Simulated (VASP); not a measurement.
A run of VASP 6.6.1 is set up as follows.

The input POSCAR:

```
TaRu
1.0
    3.0530000000      0.0000000000      0.0000000000
    0.0000000000      3.0530000000      0.0000000000
    0.0000000000      0.0000000000      3.3890000000
Ta Ru
1 1
Direct
    0.5000000000      0.5000000000      0.5000000000
    0.0000000000      0.0000000000      0.0000000000
```

Contents of INCAR.step1:

```
PREC = Accurate
ENCUT = 550
ISMEAR = 0
SIGMA = 0.1
LREAL = False
LASPH = True
NELM = 120
NBANDS = 20
GGA = PE
ALGO = Normal
EDIFF = 1E-5
LWAVE = True
LCHARG = False
GGA_COMPAT = False
```

INCAR.step2

```
PREC = Accurate
ENCUT = 550
EDIFF = 1E-6
ISMEAR = 0
SIGMA = 0.1
LREAL = False
LASPH = True
NELM = 120
ALGO = Normal
ISIF = 2
LWAVE = False
LCHARG = True
METAGGA = R2SCAN
LMIXTAU = True
LELF = True
LVHAR = True
NBANDS = 20
ISTART = 1
GGA_COMPAT = False
```

Contents of KPOINTS:

```
Automatic mesh
0
Gamma
  8 8 7
```

Potentials or basis: VASP PAW PBE potentials, release 64 (Ta_pv, Ru_pv).

Command:

```sh
$ cat potpaw_PBE.64/Ta_pv/POTCAR potpaw_PBE.64/Ru_pv/POTCAR > POTCAR
$ cp INCAR.step1 INCAR
$ mpirun -np 1 vasp_std > vasp.out
$ cp INCAR.step2 INCAR
$ mpirun -np 1 vasp_std > vasp.out
```

(1) Estimate the pressure.

(2) Estimate the band gap on the k mesh.

Results:

(1) -0.3 GPa.

(2) zero (an odd number of electrons rules out a gap without spin polarisation).

Caveat: the PAW data sets were made with another functional, which shifts forces and pressure a little; spin-orbit coupling is left out, which moves the levels of the heavy elements.

Timing: the r2SCAN single point behind this (2 atoms in its input) took 94 s (wall time) on one MPI rank of Intel Xeon (Emerald Rapids). The host was shared with other jobs.
